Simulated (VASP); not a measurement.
# BN (F-43m) in VASP: relaxation of cell and atoms with r2SCAN

Aim: the relaxation of cell and atoms of BN with r2SCAN.

Everything below comes from runs of VASP 6.6.1. Logs are shortened: lines on timing, memory, paths and dates and some standing lists are left out, and cuts for length are marked.

**1. The cell of the first run**

Symmetry: F-43m, No. 216, cubic system. The conventional cell has a = 3.626 Å, b = 3.626 Å, c = 3.626 Å, α = 90.00°, β = 90.00°, γ = 90.00°. B (site symmetry -43m) has 4 N at 1.57 Å within 2.1 Å. N (site symmetry -43m) has 4 B at 1.57 Å within 2.1 Å.

**2. Relaxation of cell and atoms, r2SCAN**

Contents of POSCAR:

```
BN
1.0
    0.0000000000      1.8130010000      1.8130010000
    1.8130010000      0.0000000000      1.8130010000
    1.8130010000      1.8130010000      0.0000000000
B N
1 1
Direct
    0.0000000000      0.0000000000      0.0000000000
    0.2500000000      0.2500000000      0.2500000000
```

Contents of INCAR.step1:

```
SYSTEM = BN
PREC = Accurate
ENCUT = 660
ISMEAR = 0
SIGMA = 0.02
LREAL = .False.
LASPH = .True.
NELM = 120
GGA = PE
ALGO = Normal
EDIFF = 1E-5
LWAVE = .True.
LCHARG = .False.
GGA_COMPAT = .False.
IBRION = 2
ISIF = 3
EDIFFG = -0.005
NELMIN = 4
NSW = 100
```

Contents of INCAR.step2:

```
SYSTEM = BN
PREC = Accurate
ENCUT = 660
EDIFF = 1E-7
ISMEAR = 0
SIGMA = 0.02
LREAL = .False.
LASPH = .True.
NELM = 120
ALGO = Normal
ISIF = 3
LWAVE = .False.
LCHARG = .False.
METAGGA = R2SCAN
LMIXTAU = .True.
IBRION = 2
NSW = 100
EDIFFG = -0.002
ISTART = 1
GGA_COMPAT = .False.
NELMIN = 4
```

Contents of KPOINTS:

```
Automatic mesh
0
Gamma
  14 14 14
  0 0 0
```

Potentials or basis: VASP PAW PBE potentials, release 64 (B, N).

Command:

```console
$ cat potpaw_PBE.64/B/POTCAR potpaw_PBE.64/N/POTCAR > POTCAR
$ cp INCAR.step1 INCAR
$ mpirun -np 1 vasp_std > vasp.out
$ cp INCAR.step2 INCAR
$ mpirun -np 1 vasp_std > vasp.out
```

OUTCAR:

```text
SYSTEM = BN
   PREC = Accurate
   ENCUT = 660
   EDIFF = 1E-7
   ISMEAR = 0
   LREAL = .False.
   LASPH = .True.
   NELM = 120
   ISIF = 3
   METAGGA = R2SCAN
   IBRION = 2
   NSW = 100
   EDIFFG = -0.002
   ISTART = 1
   NELMIN = 4

 ion  position               nearest neighbor table
   1  0.000  0.000  0.000-   2 1.57   2 1.57   2 1.57   2 1.57
   2  0.250  0.250  0.250-   1 1.57   1 1.57   1 1.57   1 1.57

  LATTYP: Found a face centered cubic cell.
 ALAT       =     3.6260020000

  Lattice vectors:

 A1 = (   0.0000000000,   1.8130010000,   1.8130010000)
 A2 = (   1.8130010000,   0.0000000000,   1.8130010000)
 A3 = (   1.8130010000,   1.8130010000,   0.0000000000)

Analysis of symmetry for initial positions (statically):
=====================================================================
 Subroutine PRICEL returns:
 Original cell was already a primitive cell.

 Routine SETGRP: Setting up the symmetry group for a
 face centered cubic supercell.

 Subroutine GETGRP returns: Found 24 space group operations
 (whereof 24 operations were pure point group operations)
 out of a pool of 48 trial point group operations.

The static configuration has the point symmetry T_d .

Analysis of symmetry for dynamics (positions and initial velocities):
=====================================================================
 Subroutine PRICEL returns:
 Original cell was already a primitive cell.

 Routine SETGRP: Setting up the symmetry group for a
 face centered cubic supercell.

 Subroutine GETGRP returns: Found 24 space group operations
 (whereof 24 operations were pure point group operations)
 out of a pool of 48 trial point group operations.

The dynamic configuration has the point symmetry T_d .

 Subroutine INISYM returns: Found 24 space group operations
 (whereof 24 operations are pure point group operations),
 and found     1 'primitive' translations

----------------------------------------------------------------------------------------

                                     Primitive cell

  volume of cell :      11.9186

  direct lattice vectors                    reciprocal lattice vectors
     0.000000000  1.813001000  1.813001000    -0.275785838  0.275785838  0.275785838
     1.813001000  0.000000000  1.813001000     0.275785838 -0.275785838  0.275785838
     1.813001000  1.813001000  0.000000000     0.275785838  0.275785838 -0.275785838

  length of vectors
     2.563970603  2.563970603  2.563970603     0.477675083  0.477675083  0.477675083

  position of ions in fractional coordinates (direct lattice)
     0.000000000  0.000000000  0.000000000
     0.250000000  0.250000000  0.250000000

  ion indices of the primitive-cell ions
   primitive index   ion index
                 1           1
                 2           2

----------------------------------------------------------------------------------------

 KPOINTS: Automatic mesh

Automatic generation of k-mesh.
 Grid dimensions read from file:
 generate k-points for:   14   14   14

 Generating k-lattice:

  Cartesian coordinates                     Fractional coordinates (reciprocal lattice)
    -0.019698988  0.019698988  0.019698988     0.071428571  0.000000000  0.000000000
     0.019698988 -0.019698988  0.019698988     0.000000000  0.071428571  0.000000000
     0.019698988  0.019698988 -0.019698988     0.000000000  0.000000000  0.071428571

  Length of vectors
     0.034119649  0.034119649  0.034119649

  Shift w.r.t. Gamma in fractional coordinates (k-lattice)
     0.000000000  0.000000000  0.000000000

 Subroutine IBZKPT returns following result:
 ===========================================

 Found    104 irreducible k-points:

 Following reciprocal coordinates:
            Coordinates               Weight
  0.000000  0.000000  0.000000      1.000000
  0.071429  0.000000  0.000000      8.000000
  0.142857  0.000000  0.000000      8.000000
  0.214286  0.000000  0.000000      8.000000
  0.285714  0.000000  0.000000      8.000000
  0.357143  0.000000  0.000000      8.000000
[... 16 lines left out ...]
  0.214286  0.142857  0.000000     24.000000
  0.285714  0.142857  0.000000     24.000000
 [... further k-points ...]
   k-points           NKPTS =    104   k-points in BZ     NKDIM =    104   number of bands    NBANDS=      8
   number of dos      NEDOS =    301   number of ions     NIONS =      2
   total plane-waves  NPLWV =  13824
   dimension x,y,z NGX =    24 NGY =   24 NGZ =   24
   dimension x,y,z NGXF=    48 NGYF=   48 NGZF=   48
   ions per type =               1   1
   NGX,Y,Z   is equivalent  to a cutoff of  15.56, 15.56, 15.56 a.u.
   NGXF,Y,Z  is equivalent  to a cutoff of  31.12, 31.12, 31.12 a.u.
 SYSTEM =  BN
   PREC   = accura    normal or accurate (medium, high low for compatibility)
   ISTART =      1    job   : 0-new  1-cont  2-samecut
   ICHARG =      0    charge: 1-file 2-atom 10-const
   ISPIN  =      1    spin polarized calculation?
   LNONCOLLINEAR =      F non collinear calculations
   LSORBIT =      F    spin-orbit coupling
   LASPH  =      T    aspherical Exc in radial PAW
   ENCUT  =  660.0 eV  48.51 Ry    6.96 a.u.   5.37  5.37  5.37*2*pi/ulx,y,z
   NELM   =    120;   NELMIN=  4; NELMDL=  0     # of ELM steps
   EDIFF  = 0.1E-06   stopping-criterion for ELM
   LREAL  =      F    real-space projection
   EDIFFG = -.2E-02   stopping-criterion for IOM
   NSW    =    100    number of steps for IOM
   IBRION =      2    ionic relax: 0-MD 1-quasi-New 2-CG
   NFREE  =      1    steps in history (QN), initial steepest desc. (CG)
   ISIF   =      3    stress and relaxation
   ISYM   =      2    0-nonsym 1-usesym 2-fastsym
   POTIM  = 0.5000    time-step for ionic-motion
   TEBEG  =    0.0;   TEEND  =   0.0 temperature during run
   PSTRESS=    0.0 pullay stress
   NELECT =       8.0000    total number of electrons
   NUPDOWN=      -1.0000    fix difference up-down
   EMIN   =  10.00;   EMAX   =-10.00  energy-range for DOS
   EFERMI =   0.00;   METHOD = LEGACY
   ISMEAR =     0;   SIGMA  =   0.02  broadening in eV -4-tet -1-fermi 0-gaus
   EFERMI_NEDOS =   21; number of points for ismear=-14 and -15
   IALGO  =     38    algorithm
   IMIX   =      4    mixing-type and parameters
     AMIX     =   0.40;   BMIX     =  1.00
     AMIX_MAG =   1.60;   BMIX_MAG =  1.00
  volume/ion in A,a.u.               =       5.96        40.22
  Fermi-wavevector in a.u.,A,eV,Ry     =   1.433387  2.708709 27.954506  2.054598
  Thomas-Fermi vector in A             =   2.552911
   LORBIT       =      0    0 simple, 1 ext, 2 COOP (PROOUT), +10 PAW based schemes
   METAGGA = R2SCAN    functional components
   LHFCALC =     F    Hartree Fock is set to
   AEXX    =    0.0000 exact exchange contribution
   IVDW    =     0    specifies the selected vdW correction
   LEPSILON=     F    determine dielectric tensor
   LRPA    =     F    only Hartree local field effects (RPA)
 conjugate gradient relaxation of ions
 non-spin polarized calculation
 Gauss-broadening in eV      SIGMA  =   0.02
  energy-cutoff  :      660.00
  volume of cell :       11.92
 maximum number of plane-waves:       471
 NGX is ok and might be reduce to    24

--------------------------------------- Ionic step        1  -------------------------------------------

 number of electron       8.0000000 magnetization

 Free energy of the ion-electron system (eV)
  ---------------------------------------------------
  ext. energy  EPLUGINS =         0.00000000
  ---------------------------------------------------
  free energy    TOTEN  =       -19.17357046 eV

  energy without entropy =      -19.17357046  energy(sigma->0) =      -19.17357046

------------------------ aborting loop because EDIFF is reached ----------------------------------------

  FORCE on cell =-STRESS in cart. coord.  units (eV):
  Direction    XX          YY          ZZ          XY          YZ          ZX
  --------------------------------------------------------------------------------------
  -------------------------------------------------------------------------------------
  Total       -0.2998713     -0.2998713     -0.2998713     -0.0000000     -0.0000000     -0.0000000
  in kB      -40.3107959    -40.3107959    -40.3107959     -0.0000000     -0.0000000     -0.0000000
  external PRESSURE =     -40.3107959 kB  Pullay stress =       0.0000000 kB
[... 57 lines left out ...]
  energy  without entropy=      -19.1733145043  energy(sigma->0) =      -19.17331450

--------------------------------------- Ionic step        3  -------------------------------------------

 number of electron       8.0000000 magnetization

 Free energy of the ion-electron system (eV)
  ---------------------------------------------------
  ext. energy  EPLUGINS =         0.00000000
  ---------------------------------------------------
  free energy    TOTEN  =       -19.17515452 eV

  energy without entropy =      -19.17515452  energy(sigma->0) =      -19.17515452

 E-fermi :   7.4448     XC(G=0): -13.6534

 val. band max:        7.2587596075   @ k =   0.0000   0.0000   0.0000
 cond. band min:      12.2369015340   @ k =   0.5000   0.5000   0.0000
 fundamental gap:      4.9781419265
 Fermi energy:         7.4448156171

 k-point     1 :       0.0000    0.0000    0.0000
  band No.  band energies     occupation
      1     -14.0483      2.00000
      2       7.2588      2.00000
      3       7.2588      2.00000
      4       7.2588      2.00000
      5      16.7917      0.00000
      6      16.7917      0.00000
      7      16.7917      0.00000
      8      18.3462      0.00000
[... 243 lines left out ...]
 k-point    24 :       0.2857    0.1429    0.0000
  band No.  band energies     occupation
      1     -12.2234      2.00000
      2       1.9853      2.00000
      3       4.8241      2.00000
      4       5.3164      2.00000
      5      16.1887      0.00000
      6      19.7431      0.00000
      7      20.3115      0.00000
      8      20.9645      0.00000

 [... further k-points ...]

------------------------ aborting loop because EDIFF is reached ----------------------------------------

  FORCE on cell =-STRESS in cart. coord.  units (eV):
  Direction    XX          YY          ZZ          XY          YZ          ZX
  --------------------------------------------------------------------------------------
  -------------------------------------------------------------------------------------
  Total        0.0003009      0.0003009      0.0003009     -0.0000000     -0.0000000      0.0000000
  in kB        0.0408829      0.0408829      0.0408829     -0.0000000     -0.0000000      0.0000000
  external PRESSURE =       0.0408829 kB  Pullay stress =       0.0000000 kB
[... 17 lines left out ...]
  FREE ENERGIE OF THE ION-ELECTRON SYSTEM (eV)
  ---------------------------------------------------
  free  energy   TOTEN  =       -19.1751545198 eV

  energy  without entropy=      -19.1751545198  energy(sigma->0) =      -19.17515452

 reached required accuracy - stopping structural energy minimisation
```

Wall time 2 min (1 thread of Intel Xeon 8481C, shared host); peak memory 0.15 GiB.

What came out:

```
Free energy                           : -19.1752 eV
Relaxed volume                        : 5.90 Å³/atom
Relaxed cell                          : a = 2.555 Å, b = 2.555 Å, c = 2.555 Å, α = 60.00°, β = 60.00°, γ = 60.00°
Space group after relaxing (to 0.1 Å) : F-43m (No. 216)
Energy gained by relaxing             : 0.8 meV/atom
Ionic steps                           : 3
Pressure after relaxing               : 0.0 GPa
Band gap on the k mesh                : 4.98 eV (least direct gap 9.53 eV)
```

The path:
```
step  energy change (eV)  largest force (eV/Å)  pressure (GPa)  volume (Å³)
   1              0.0000                0.0000           -4.03        11.92
   2              0.0003                0.0000            4.51        11.66
   3             -0.0016                0.0000            0.00        11.79
```

Final structure:
```
B N
1.0
     0.00000    1.80666    1.80666
     1.80666    0.00000    1.80666
     1.80666    1.80666    0.00000
B N
1 1
Direct
  0.00000 0.00000 0.00000
  0.25000 0.25000 0.25000
```

Levels at points of the mesh, in eV from the valence-band top:
```csv
k point,band 1,band 2,band 3,band 4,band 5,band 6,band 7,band 8
"(0.00, 0.00, 0.00)",-21.31,0.00,0.00,0.00,9.53,9.53,9.53,11.09
"(0.50, 0.00, 0.00)",-17.01,-11.10,-2.02,-2.02,10.80,11.48,11.48,16.42
"(0.50, 0.50, 0.00)",-15.58,-9.33,-5.10,-5.10,4.98,9.82,19.28,19.28
```

Caveat: the PAW data sets were made with another functional, which shifts forces and pressure a little.
